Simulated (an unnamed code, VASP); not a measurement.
# InGaAs2: VASP beside the unnamed code

```
In Ga As
1.0
     2.11442    1.22076    6.90051
    -2.11442    1.22076    6.90051
     0.00000   -2.44152    6.90051
In Ga As
1 1 2
Direct
  0.62486 0.62486 0.62486
  0.12479 0.12479 0.12479
  0.00475 0.00475 0.00475
  0.49560 0.49560 0.49560
```

Alike in both runs: task relaxation of cell and atoms; functional PBEsol; k mesh 12 × 12 × 12; occupations gaussian, width 0.1 eV; no spin polarisation.

|  | VASP | unnamed code |
| --- | --- | --- |
| version | VASP 6.6.1 | unnamed code |
| potentials or method | VASP PAW PBE potentials, release 64 (In_d, Ga_d, As), cutoff 600 eV | scalar-relativistic, plane waves, PAW |
| valence electrons in the cell | 36 | 56 |

```csv
,VASP,unnamed code,unnamed code less VASP
"gap on the k mesh at the Fermi level, each at its own relaxed structure (eV)",none,none,-
relaxed volume (Å³/atom),25.46,25.42,-0.042
relaxed cell length with the largest relative difference (Å),7.220,7.218,-0.0017
```

VASP's potentials were made for PBE, not for PBEsol. A gap of «none» marks a metal or a gap that the smearing closes. VASP's potentials hold 36 valence electrons a cell and the unnamed code's 56, so a difference there can come from the potentials and not from the codes.

Cost of the runs:

- unnamed code: 32 s of wall time on 4 threads of an AMD EPYC 9R45 (Zen 5), started by `dft run input.yaml --threads 4 --pin off --max-ram 12288MiB --backend cpu --events-out ev --progress --plain --runs-dir out`.

Each run was timed once on a shared host, so it is rough. The unnamed code's time covers its whole relaxation, of 5 steps. The unnamed code was a development build.
